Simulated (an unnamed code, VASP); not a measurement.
# InSb in VASP and in the unnamed code

```xyz
2
Lattice="0.0000 3.3050 3.3672 3.3050 0.0000 3.3672 3.3050 3.3050 0.0000" Properties=species:S:1:pos:R:3 pbc="T T T"
In    0.0000    0.0000    0.0000
Sb    1.6525    1.6525    1.6836
```

Change from the starting cell: strained cell.

Alike in both runs: functional PBE; k mesh 10 × 10 × 10; occupations gaussian, width 0.1 eV; no spin polarisation.

The unnamed code relaxed the structure, and its values are those at the end. VASP's run is a single point on that final structure, the one shown.

|  | VASP | unnamed code |
| --- | --- | --- |
| version | VASP 6.6.1 | unnamed code |
| potentials or method | VASP PAW PBE potentials, release 64 (In_d, Sb) | scalar-relativistic, plane waves, PAW |
| plane-wave cutoff (eV) | 500 | 420 |
| valence electrons in the cell | 18 | 28 |

```tsv
	VASP	unnamed code	unnamed code less VASP
gap on the k mesh at the Fermi level (eV)	none	none	-
pressure (GPa)	-0.3	-0.3	+0.02
```

A gap of «none» marks a metal or a gap that the smearing closes. With one functional, cell and mesh, what is left measures potentials, basis and numerics. VASP's potentials hold 18 valence electrons a cell and the unnamed code's 28, so a difference there can come from the potentials and not from the codes. The unnamed code's warnings: stress scf threshold loose.

Neither program's run includes spin-orbit coupling.

Run times:

|  | VASP | unnamed code |
| --- | --- | --- |
| wall time | not given | 17 s |
| run on | 1 core | 4 threads |
| processor | Intel Xeon 8259CL | AMD EPYC 7571 |
| launch command | `mpirun -np 1 vasp_std > vasp.out` | `dft run input.yaml --threads 4 --pin off --max-ram 8192MiB --backend cpu --events-out ev --progress --plain --runs-dir out` |

Each run was timed once on a shared host, so it is rough. The unnamed code's time covers its whole relaxation. The unnamed code was a development build.
